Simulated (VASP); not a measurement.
# CoPt2W (P4/mmm) in VASP: single point with r2SCAN

Aim: the single point of CoPt2W with r2SCAN.

Program: VASP 6.6.1. These are calculated values, not measurements. Logs are shortened: lines on timing, memory, paths and dates and some standing lists are left out, and cuts for length are marked.

### Step 1. The cell of the first run

Symmetry: P4/mmm, No. 123, tetragonal system. The conventional cell has a = 3.962 Å, b = 3.962 Å, c = 3.886 Å, α = 90.00°, β = 90.00°, γ = 90.00°. Co (site symmetry 4/mmm) has 8 Pt at 2.77 Å and 4 W at 2.80 Å within 3.7 Å. Within 3.7 Å of Pt (site symmetry mmm) lie 4 Co at 2.77 Å and 4 W at 2.77 Å and 4 Pt at 2.80 Å. Within 3.7 Å of W (site symmetry 4/mmm) lie 8 Pt at 2.77 Å and 4 Co at 2.80 Å.

### Step 2. Single point, r2SCAN

The input, POSCAR:

```
CoPt2W
1.0
    3.9616810000      0.0000000000      0.0000000000
    0.0000000000      3.9616810000      0.0000000000
    0.0000000000      0.0000000000      3.8859530000
Co Pt W
1 2 1
Direct
    0.5000000000      0.5000000000      0.0000000000
    0.0000000000      0.5000000000      0.5000000000
    0.5000000000      0.0000000000      0.5000000000
    0.0000000000      0.0000000000      0.0000000000
```

The input, INCAR.step1:

```
ALGO     = Normal         # electronic algorithm
EDIFF    = 1E-4           # SCF threshold, eV
ENCUT    = 520            # plane-wave cutoff, eV
GGA      = PE             # functional
ISMEAR   = -1             # smearing method
LASPH    = True           # aspherical terms in the spheres
LCHARG   = False          # write CHGCAR
LREAL    = False          # projectors in reciprocal space
LWAVE    = True           # write WAVECAR
NBANDS   = 30             # bands
NELM     = 100            # most SCF steps
PREC     = Accurate       # precision mode
SIGMA    = 0.1            # smearing width, eV
```

The input, INCAR.step2:

```
ALGO     = Normal         # electronic algorithm
EDIFF    = 1E-7           # SCF threshold, eV
ENCUT    = 520            # plane-wave cutoff, eV
ISIF     = 2              # what is computed and relaxed
ISMEAR   = -1             # smearing method
ISTART   = 1            
LASPH    = True           # aspherical terms in the spheres
LCHARG   = False          # write CHGCAR
LMIXTAU  = True         
LREAL    = False          # projectors in reciprocal space
LWAVE    = False          # write WAVECAR
METAGGA  = R2SCAN         # meta-GGA
NBANDS   = 30             # bands
NELM     = 100            # most SCF steps
PREC     = Accurate       # precision mode
SIGMA    = 0.1            # smearing width, eV
```

The input, KPOINTS:

```
k-points
0
Gamma
  9 9 9
```

Potentials or basis: VASP PAW PBE potentials, release 64 (Co, Pt, W_sv).

Started as:

```console
$ cat potpaw_PBE.64/Co/POTCAR potpaw_PBE.64/Pt/POTCAR potpaw_PBE.64/W_sv/POTCAR > POTCAR
$ cp INCAR.step1 INCAR
$ mpirun -np 1 vasp_std > vasp.out
$ cp INCAR.step2 INCAR
$ mpirun -np 1 vasp_std > vasp.out
```

OUTCAR:

```text
EDIFF = 1E-7
   ENCUT = 520
   ISIF = 2
   ISMEAR = -1
   ISTART = 1
   LASPH = True
   LREAL = False
   METAGGA = R2SCAN
   NELM = 100
   PREC = Accurate

 ion  position               nearest neighbor table
   1  0.500  0.500  0.000-   2 2.77   3 2.77   2 2.77   3 2.77   3 2.77   3 2.77   2 2.77   2 2.77
                             4 2.80   4 2.80   4 2.80   4 2.80
   2  0.000  0.500  0.500-   1 2.77   4 2.77   1 2.77   4 2.77   4 2.77   4 2.77   1 2.77   1 2.77
                             3 2.80   3 2.80   3 2.80   3 2.80
   3  0.500  0.000  0.500-   1 2.77   4 2.77   1 2.77   4 2.77   1 2.77   1 2.77   4 2.77   4 2.77
                             2 2.80   2 2.80   2 2.80   2 2.80
   4  0.000  0.000  0.000-   2 2.77   3 2.77   2 2.77   3 2.77   2 2.77   2 2.77   3 2.77   3 2.77
                             1 2.80   1 2.80   1 2.80   1 2.80

  LATTYP: Found a simple tetragonal cell.
 ALAT       =     3.9616810000
 C/A-ratio  =     0.9808848819

  Lattice vectors:

 A1 = (   3.9616810000,   0.0000000000,   0.0000000000)
 A2 = (   0.0000000000,   3.9616810000,   0.0000000000)
 A3 = (   0.0000000000,   0.0000000000,   3.8859530000)

Analysis of symmetry for initial positions (statically):
=====================================================================
 Subroutine PRICEL returns:
 Original cell was already a primitive cell.

 Routine SETGRP: Setting up the symmetry group for a
 simple tetragonal supercell.

 Subroutine GETGRP returns: Found 16 space group operations
 (whereof 16 operations were pure point group operations)
 out of a pool of 16 trial point group operations.

The static configuration has the point symmetry D_4h.

Analysis of symmetry for dynamics (positions and initial velocities):
=====================================================================
 Subroutine PRICEL returns:
 Original cell was already a primitive cell.

 Routine SETGRP: Setting up the symmetry group for a
 simple tetragonal supercell.

 Subroutine GETGRP returns: Found 16 space group operations
 (whereof 16 operations were pure point group operations)
 out of a pool of 16 trial point group operations.

The dynamic configuration has the point symmetry D_4h.

 Subroutine INISYM returns: Found 16 space group operations
 (whereof 16 operations are pure point group operations),
 and found     1 'primitive' translations

----------------------------------------------------------------------------------------

[... 90 lines left out ...]
   ISPIN  =      1    spin polarized calculation?
   LNONCOLLINEAR =      F non collinear calculations
   LSORBIT =      F    spin-orbit coupling
   LASPH  =      T    aspherical Exc in radial PAW
   ENCUT  =  520.0 eV  38.22 Ry    6.18 a.u.   7.37  7.37  7.23*2*pi/ulx,y,z
   NELM   =    100;   NELMIN=  2; NELMDL=  0     # of ELM steps
   EDIFF  = 0.1E-06   stopping-criterion for ELM
   LREAL  =      F    real-space projection
   EDIFFG = 0.1E-05   stopping-criterion for IOM
   NSW    =      0    number of steps for IOM
   IBRION =     -1    ionic relax: 0-MD 1-quasi-New 2-CG
   NFREE  =      0    steps in history (QN), initial steepest desc. (CG)
   ISIF   =      2    stress and relaxation
   ISYM   =      2    0-nonsym 1-usesym 2-fastsym
   POTIM  = 0.5000    time-step for ionic-motion
   TEBEG  =    0.0;   TEEND  =   0.0 temperature during run
   PSTRESS=    0.0 pullay stress
   NELECT =      43.0000    total number of electrons
   NUPDOWN=      -1.0000    fix difference up-down
   EMIN   =  10.00;   EMAX   =-10.00  energy-range for DOS
   EFERMI =   0.00;   METHOD = LEGACY
   ISMEAR =    -1;   SIGMA  =   0.10  broadening in eV -4-tet -1-fermi 0-gaus
   EFERMI_NEDOS =   21; number of points for ismear=-14 and -15
   IALGO  =     38    algorithm
   IMIX   =      4    mixing-type and parameters
     AMIX     =   0.40;   BMIX     =  1.00
     AMIX_MAG =   1.60;   BMIX_MAG =  1.00
  volume/ion in A,a.u.               =      15.25       102.89
  Fermi-wavevector in a.u.,A,eV,Ry     =   1.457065  2.753453 28.885674  2.123037
  Thomas-Fermi vector in A             =   2.573910
   LORBIT       =      0    0 simple, 1 ext, 2 COOP (PROOUT), +10 PAW based schemes
   METAGGA = R2SCAN    functional components
   LHFCALC =     F    Hartree Fock is set to
   AEXX    =    0.0000 exact exchange contribution
   IVDW    =     0    specifies the selected vdW correction
   LEPSILON=     F    determine dielectric tensor
   LRPA    =     F    only Hartree local field effects (RPA)
 non-spin polarized calculation
  energy-cutoff  :      520.00
  volume of cell :       60.99
 maximum number of plane-waves:      1663
 NGX is ok and might be reduce to    30
   NGX = 15   NGY = 15   NGZ = 15

 number of electron      42.9999999 magnetization

 Free energy of the ion-electron system (eV)
  ---------------------------------------------------
  ext. energy  EPLUGINS =         0.00000000
  ---------------------------------------------------
  free energy    TOTEN  =      -167.14271563 eV

  energy without entropy =     -166.95663594  energy(sigma->0) =     -167.04967579

 E-fermi :  10.4141     XC(G=0): -14.2772

 val. band max:       10.4131836707   @ k =   0.3333   0.1111   0.0000
 cond. band min:      10.4167038557   @ k =   0.1111   0.1111   0.3333
 fundamental gap:      0.0035201850
 Fermi energy:        10.4141478240

 k-point     1 :       0.0000    0.0000    0.0000
  band No.  band energies     occupation
      1     -66.7056      2.00000
      2     -30.2099      2.00000
      3     -30.1428      2.00000
      4     -30.1428      2.00000
      5       0.0663      2.00000
      6       2.8735      2.00000
[... 781 lines left out ...]
     29      17.3030      0.00000
     30      17.8358      0.00000

 [... further k-points ...]
[... 5 lines left out ...]
  --------------------------------------------------------------------------------------
  -------------------------------------------------------------------------------------
  Total       -7.8667003     -7.8667003     -5.6016630      0.0000000      0.0000000      0.0000000
  in kB     -206.6553443   -206.6553443   -147.1536400      0.0000000      0.0000000      0.0000000
  external PRESSURE =    -186.8214429 kB  Pullay stress =       0.0000000 kB

 VOLUME and BASIS-vectors are now :
 -----------------------------------------------------------------------------
  energy-cutoff  :      520.00
  volume of cell :       60.99
      direct lattice vectors                 reciprocal lattice vectors
     3.961681000  0.000000000  0.000000000     0.252418102  0.000000000  0.000000000
     0.000000000  3.961681000  0.000000000     0.000000000  0.252418102  0.000000000
     0.000000000  0.000000000  3.885953000     0.000000000  0.000000000  0.257337132

 POSITION                                       TOTAL-FORCE (eV/Angst)
 -----------------------------------------------------------------------------------
      1.98084      1.98084      0.00000         0.000000      0.000000      0.000000
      0.00000      1.98084      1.94298         0.000000      0.000000      0.000000
      1.98084      0.00000      1.94298         0.000000      0.000000      0.000000
      0.00000      0.00000      0.00000         0.000000      0.000000      0.000000
 -----------------------------------------------------------------------------------
    total drift:                                0.000000      0.000000     -0.000000

  FREE ENERGIE OF THE ION-ELECTRON SYSTEM (eV)
  ---------------------------------------------------
  free  energy   TOTEN  =      -167.1427156311 eV

  energy  without entropy=     -166.9566359419  energy(sigma->0) =     -167.04967579
```

Wall time 12 min (1 thread of Intel Xeon 8259CL, shared host); peak memory 0.28 GiB.

Results:

| Property | Result |
| --- | --- |
| Free energy | -167.1427 eV |
| Pressure | -18.7 GPa |
| Band gap on the k mesh | zero (an odd number of electrons rules out a gap without spin polarisation) |

Caveat: the cell stands under tension; the PAW data sets were made with another functional, which shifts forces and pressure a little; spin-orbit coupling is left out, which moves the levels of the heavy elements; the run has no spin polarisation.
